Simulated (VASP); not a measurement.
# Au (P6_3/mmc) in VASP: single point with r2SCAN

Aim: the single point of Au with r2SCAN.

Program: VASP 6.6.1. These are calculated values, not measurements. Logs are shortened: lines on timing, memory, paths and dates and some standing lists are left out, and cuts for length are marked.

## Step 1: The cell of the first run

The structure is hexagonal, space group P6_3/mmc (No. 194). Conventional cell: a = 2.918 Å, b = 2.918 Å, c = 9.522 Å, α = 90.00°, β = 90.00°, γ = 120.00°. Au (site symmetry -3m) has 12 Au at 2.92 Å within 3.8 Å. Au (site symmetry -6m2) has 12 Au at 2.92 Å within 3.8 Å.

This isn't the form of Au at room conditions, which is fcc.

## Step 2: Single point, r2SCAN

File POSCAR:

```
Au
1.0
    2.9181721517      0.0000000000      0.0000000000
   -1.4590860758      2.5272112160      0.0000000000
    0.0000000000      0.0000000000      9.5218155876
Au
4
Direct
    0.0000000000      0.0000000000      0.0000000000
    0.3333333333      0.6666666667      0.2500000000
    0.0000000000      0.0000000000      0.5000000000
    0.6666666667      0.3333333333      0.7500000000
```

File INCAR.step1:

```
ALGO     = Normal         # electronic algorithm
EDIFF    = 1E-4           # SCF threshold, eV
ENCUT    = 520            # plane-wave cutoff, eV
GGA      = PE             # functional
ISMEAR   = 0              # smearing method
LASPH    = True           # aspherical terms in the spheres
LCHARG   = False          # write CHGCAR
LREAL    = False          # projectors in reciprocal space
LWAVE    = True           # write WAVECAR
NBANDS   = 30             # bands
NELM     = 80             # most SCF steps
PREC     = Accurate       # precision mode
SIGMA    = 0.1            # smearing width, eV
```

File INCAR.step2:

```
ALGO     = Normal         # electronic algorithm
EDIFF    = 1E-6           # SCF threshold, eV
ENCUT    = 520            # plane-wave cutoff, eV
ISIF     = 2              # what is computed and relaxed
ISMEAR   = 0              # smearing method
ISTART   = 1            
LASPH    = True           # aspherical terms in the spheres
LCHARG   = True           # write CHGCAR
LELF     = True           # ELF
LMIXTAU  = True         
LREAL    = False          # projectors in reciprocal space
LVHAR    = True         
LWAVE    = False          # write WAVECAR
METAGGA  = R2SCAN         # meta-GGA
NBANDS   = 30             # bands
NELM     = 80             # most SCF steps
PREC     = Accurate       # precision mode
SIGMA    = 0.1            # smearing width, eV
```

File KPOINTS:

```
k-points
0
Gamma
  12 12 4
```

Potentials or basis: VASP PAW PBE potentials, release 64 (Au).

On the command line:

```sh
cat potpaw_PBE.64/Au/POTCAR > POTCAR
cp INCAR.step1 INCAR
mpirun -np 1 vasp_std > vasp.out
cp INCAR.step2 INCAR
mpirun -np 1 vasp_std > vasp.out
```

OUTCAR:

```text
EDIFF = 1E-6
   ENCUT = 520
   ISIF = 2
   ISMEAR = 0
   ISTART = 1
   LASPH = True
   LREAL = False
   METAGGA = R2SCAN
   NELM = 80
   PREC = Accurate

 ion  position               nearest neighbor table
   1  0.000  0.000  0.000-   2 2.92   4 2.92   2 2.92   4 2.92   4 2.92   2 2.92
   2  0.333  0.667  0.250-   1 2.92   3 2.92   1 2.92   3 2.92   1 2.92   3 2.92
   3  0.000  0.000  0.500-   2 2.92   4 2.92   2 2.92   4 2.92   4 2.92   2 2.92
   4  0.667  0.333  0.750-   1 2.92   3 2.92   1 2.92   3 2.92   1 2.92   3 2.92

  LATTYP: Found a hexagonal cell.
 ALAT       =     2.9181721517
 C/A-ratio  =     3.2629382684

  Lattice vectors:

 A1 = (   2.9181721517,   0.0000000000,   0.0000000000)
 A2 = (  -1.4590860758,   2.5272112160,   0.0000000000)
 A3 = (   0.0000000000,   0.0000000000,   9.5218155876)

Analysis of symmetry for initial positions (statically):
=====================================================================
 Subroutine PRICEL returns:
 Original cell was already a primitive cell.

 Routine SETGRP: Setting up the symmetry group for a
 hexagonal supercell.

 Subroutine GETGRP returns: Found 24 space group operations
 (whereof 12 operations were pure point group operations)
 out of a pool of 24 trial point group operations.

The static configuration has the point symmetry D_3d.
 The point group associated with its full space group is D_6h.

Analysis of symmetry for dynamics (positions and initial velocities):
=====================================================================
 Subroutine PRICEL returns:
 Original cell was already a primitive cell.

 Routine SETGRP: Setting up the symmetry group for a
 hexagonal supercell.

 Subroutine GETGRP returns: Found 24 space group operations
 (whereof 12 operations were pure point group operations)
 out of a pool of 24 trial point group operations.

The dynamic configuration has the point symmetry D_3d.
 The point group associated with its full space group is D_6h.

 Subroutine INISYM returns: Found 24 space group operations
 (whereof 12 operations are pure point group operations),
 and found     1 'primitive' translations

----------------------------------------------------------------------------------------

                                     Primitive cell

  volume of cell :      70.2218

  direct lattice vectors                    reciprocal lattice vectors
     2.918172152  0.000000000  0.000000000     0.342680263  0.197846542  0.000000000
    -1.459086076  2.527211216  0.000000000     0.000000000  0.395693084  0.000000000
     0.000000000  0.000000000  9.521815588     0.000000000  0.000000000  0.105021988

  length of vectors
     2.918172152  2.918172152  9.521815588     0.395693084  0.395693084  0.105021988

  position of ions in fractional coordinates (direct lattice)
     0.000000000  0.000000000  0.000000000
     0.333333333  0.666666667  0.250000000
     0.000000000  0.000000000  0.500000000
     0.666666667  0.333333333  0.750000000

  ion indices of the primitive-cell ions
   primitive index   ion index
                 1           1
                 2           2
                 3           3
                 4           4

----------------------------------------------------------------------------------------

 KPOINTS: k-points

Automatic generation of k-mesh.
 Grid dimensions read from file:
 generate k-points for:   12   12    4

 Generating k-lattice:

  Cartesian coordinates                     Fractional coordinates (reciprocal lattice)
     0.028556689  0.016487212  0.000000000     0.083333333  0.000000000  0.000000000
     0.000000000  0.032974424  0.000000000     0.000000000  0.083333333  0.000000000
     0.000000000  0.000000000  0.026255497     0.000000000  0.000000000  0.250000000

  Length of vectors
     0.032974424  0.032974424  0.026255497

  Shift w.r.t. Gamma in fractional coordinates (k-lattice)
     0.000000000  0.000000000  0.000000000

 Subroutine IBZKPT returns following result:
 ===========================================

 Found     57 irreducible k-points:

 Following reciprocal coordinates:
            Coordinates               Weight
  0.000000  0.000000  0.000000      1.000000
  0.083333 -0.000000  0.000000      6.000000
  0.166667 -0.000000  0.000000      6.000000
  0.250000  0.000000  0.000000      6.000000
  0.333333 -0.000000  0.000000      6.000000
  0.416667  0.000000  0.000000      6.000000
[... 16 lines left out ...]
  0.250000  0.000000  0.250000     12.000000
  0.333333 -0.000000  0.250000     12.000000
 [... further k-points ...]
   k-points           NKPTS =     57   k-points in BZ     NKDIM =     57   number of bands    NBANDS=     30
   number of dos      NEDOS =    301   number of ions     NIONS =      4
   total plane-waves  NPLWV =  41472
   dimension x,y,z NGX =    24 NGY =   24 NGZ =   72
   dimension x,y,z NGXF=    48 NGYF=   48 NGZF=  144
   ions per type =               4
   NGX,Y,Z   is equivalent  to a cutoff of  13.67, 13.67, 12.57 a.u.
   NGXF,Y,Z  is equivalent  to a cutoff of  27.35, 27.35, 25.14 a.u.
 SYSTEM =  unknown system
   PREC   = accura    normal or accurate (medium, high low for compatibility)
   ISTART =      1    job   : 0-new  1-cont  2-samecut
   ICHARG =      0    charge: 1-file 2-atom 10-const
   ISPIN  =      1    spin polarized calculation?
   LNONCOLLINEAR =      F non collinear calculations
   LSORBIT =      F    spin-orbit coupling
   LASPH  =      T    aspherical Exc in radial PAW
   ENCUT  =  520.0 eV  38.22 Ry    6.18 a.u.   5.43  5.43 17.70*2*pi/ulx,y,z
   NELM   =     80;   NELMIN=  2; NELMDL=  0     # of ELM steps
   EDIFF  = 0.1E-05   stopping-criterion for ELM
   LREAL  =      F    real-space projection
   EDIFFG = 0.1E-04   stopping-criterion for IOM
   NSW    =      0    number of steps for IOM
   IBRION =     -1    ionic relax: 0-MD 1-quasi-New 2-CG
   NFREE  =      0    steps in history (QN), initial steepest desc. (CG)
   ISIF   =      2    stress and relaxation
   ISYM   =      2    0-nonsym 1-usesym 2-fastsym
   POTIM  = 0.5000    time-step for ionic-motion
   TEBEG  =    0.0;   TEEND  =   0.0 temperature during run
   PSTRESS=    0.0 pullay stress
   NELECT =      44.0000    total number of electrons
   NUPDOWN=      -1.0000    fix difference up-down
   EMIN   =  10.00;   EMAX   =-10.00  energy-range for DOS
   EFERMI =   0.00;   METHOD = LEGACY
   ISMEAR =     0;   SIGMA  =   0.10  broadening in eV -4-tet -1-fermi 0-gaus
   EFERMI_NEDOS =   21; number of points for ismear=-14 and -15
   IALGO  =     38    algorithm
   IMIX   =      4    mixing-type and parameters
     AMIX     =   0.40;   BMIX     =  1.00
     AMIX_MAG =   1.60;   BMIX_MAG =  1.00
  volume/ion in A,a.u.               =      17.56       118.47
  Fermi-wavevector in a.u.,A,eV,Ry     =   1.400882  2.647284 26.701042  1.962471
  Thomas-Fermi vector in A             =   2.523799
   LORBIT       =      0    0 simple, 1 ext, 2 COOP (PROOUT), +10 PAW based schemes
   METAGGA = R2SCAN    functional components
   LHFCALC =     F    Hartree Fock is set to
   AEXX    =    0.0000 exact exchange contribution
   IVDW    =     0    specifies the selected vdW correction
   LEPSILON=     F    determine dielectric tensor
   LRPA    =     F    only Hartree local field effects (RPA)
 non-spin polarized calculation
 Gauss-broadening in eV      SIGMA  =   0.10
  energy-cutoff  :      520.00
  volume of cell :       70.22
 maximum number of plane-waves:      1932
 NGX is ok and might be reduce to    24

 number of electron      44.0000008 magnetization

 Free energy of the ion-electron system (eV)
  ---------------------------------------------------
  ext. energy  EPLUGINS =         0.00000000
  ---------------------------------------------------
  free energy    TOTEN  =      -202.35671371 eV

  energy without entropy =     -202.35130897  energy(sigma->0) =     -202.35401134

 E-fermi :   8.7695     XC(G=0): -13.4151

 val. band max:        8.6830258088   @ k =   0.2500   0.2500   0.5000
 cond. band min:       8.7948339260   @ k =   0.4167   0.0833   0.5000
 fundamental gap:      0.1118081172
 Fermi energy:         8.7694568419

 k-point     1 :       0.0000    0.0000    0.0000
  band No.  band energies     occupation
      1      -0.9266      2.00000
      2       0.8680      2.00000
      3       0.8779      2.00000
      4       1.5232      2.00000
      5       3.9898      2.00000
      6       4.0019      2.00000
[... 22 lines left out ...]
     29      23.9820      0.00000
     30      25.0884      0.00000

 k-point     2 :       0.0833   -0.0000    0.0000
  band No.  band energies     occupation
      1      -0.7102      2.00000
      2       1.0716      2.00000
      3       1.0810      2.00000
      4       1.6947      2.00000
      5       3.7199      2.00000
      6       3.8576      2.00000
[... 22 lines left out ...]
     29      24.1521      0.00000
     30      24.8401      0.00000

 k-point     3 :       0.1667   -0.0000    0.0000
  band No.  band energies     occupation
      1      -0.0950      2.00000
      2       1.5949      2.00000
      3       1.6022      2.00000
      4       2.1273      2.00000
      5       3.3415      2.00000
      6       3.5513      2.00000
[... 22 lines left out ...]
     29      23.3560      0.00000
     30      23.3913      0.00000

 k-point     4 :       0.2500    0.0000    0.0000
  band No.  band energies     occupation
      1       0.7767      2.00000
      2       2.0307      2.00000
      3       2.0430      2.00000
      4       2.4635      2.00000
      5       3.1288      2.00000
      6       3.2341      2.00000
[... 22 lines left out ...]
     29      21.8212      0.00000
     30      22.0993      0.00000

 k-point     5 :       0.3333   -0.0000    0.0000
  band No.  band energies     occupation
      1       1.4765      2.00000
      2       1.9846      2.00000
      3       2.1329      2.00000
      4       2.4064      2.00000
      5       2.9349      2.00000
      6       3.0004      2.00000
[... 22 lines left out ...]
     29      20.8543      0.00000
     30      21.5261      0.00000
[... 526 lines left out ...]
     29      24.2654      0.00000
     30      24.6685      0.00000

 k-point    22 :       0.1667   -0.0000    0.2500
  band No.  band energies     occupation
      1       0.0313      2.00000
      2       0.9602      2.00000
      3       2.0501      2.00000
      4       2.1498      2.00000
      5       3.4838      2.00000
      6       3.5379      2.00000
[... 22 lines left out ...]
     29      23.3871      0.00000
     30      24.1137      0.00000

 k-point    23 :       0.2500    0.0000    0.2500
  band No.  band energies     occupation
      1       0.8724      2.00000
      2       1.5647      2.00000
      3       2.3630      2.00000
      4       2.5421      2.00000
      5       3.0497      2.00000
      6       3.3752      2.00000
[... 22 lines left out ...]
     29      21.3025      0.00000
     30      22.6998      0.00000

 k-point    24 :       0.3333   -0.0000    0.2500
  band No.  band energies     occupation
      1       1.5278      2.00000
      2       1.8736      2.00000
      3       2.2102      2.00000
      4       2.4367      2.00000
      5       2.7390      2.00000
      6       3.0214      2.00000
[... 22 lines left out ...]
     29      20.0565      0.00000
     30      20.9107      0.00000

 [... further k-points ...]

------------------------ aborting loop because EDIFF is reached ----------------------------------------

  FORCE on cell =-STRESS in cart. coord.  units (eV):
  Direction    XX          YY          ZZ          XY          YZ          ZX
  --------------------------------------------------------------------------------------
  -------------------------------------------------------------------------------------
  Total        0.2145566      0.2145566      0.1452229      0.0000000      0.0000000      0.0000000
  in kB        4.8953116      4.8953116      3.3133973      0.0000000      0.0000000      0.0000000
  external PRESSURE =       4.3680068 kB  Pullay stress =       0.0000000 kB

 VOLUME and BASIS-vectors are now :
 -----------------------------------------------------------------------------
  energy-cutoff  :      520.00
  volume of cell :       70.22
      direct lattice vectors                 reciprocal lattice vectors
     2.918172152  0.000000000  0.000000000     0.342680263  0.197846542  0.000000000
    -1.459086076  2.527211216  0.000000000     0.000000000  0.395693084  0.000000000
     0.000000000  0.000000000  9.521815588     0.000000000  0.000000000  0.105021988

 POSITION                                       TOTAL-FORCE (eV/Angst)
 -----------------------------------------------------------------------------------
      0.00000      0.00000      0.00000         0.000000      0.000000      0.000000
     -0.00000      1.68481      2.38045         0.000000      0.000000     -0.000000
      0.00000      0.00000      4.76091         0.000000      0.000000      0.000000
      1.45909      0.84240      7.14136        -0.000000      0.000000      0.000000
 -----------------------------------------------------------------------------------
    total drift:                               -0.000000      0.000000      0.000000

  FREE ENERGIE OF THE ION-ELECTRON SYSTEM (eV)
  ---------------------------------------------------
  free  energy   TOTEN  =      -202.3567137055 eV

  energy  without entropy=     -202.3513089671  energy(sigma->0) =     -202.35401134
```

It took 22 min on 1 thread of AMD EPYC, shared host; peak memory 0.22 GiB.

Results:

```yaml
Free_energy: -202.3567 eV
Pressure: 0.4 GPa
Band_gap_on_the_k_mesh: zero (bands 22 and 23 overlap by 5.30 eV)
```

Caveat: the PAW data sets were made with another functional, which shifts forces and pressure a little; spin-orbit coupling is left out, which moves the levels of the heavy elements.

The gap in the log of VASP goes by the Fermi energy; the results here count the filled bands.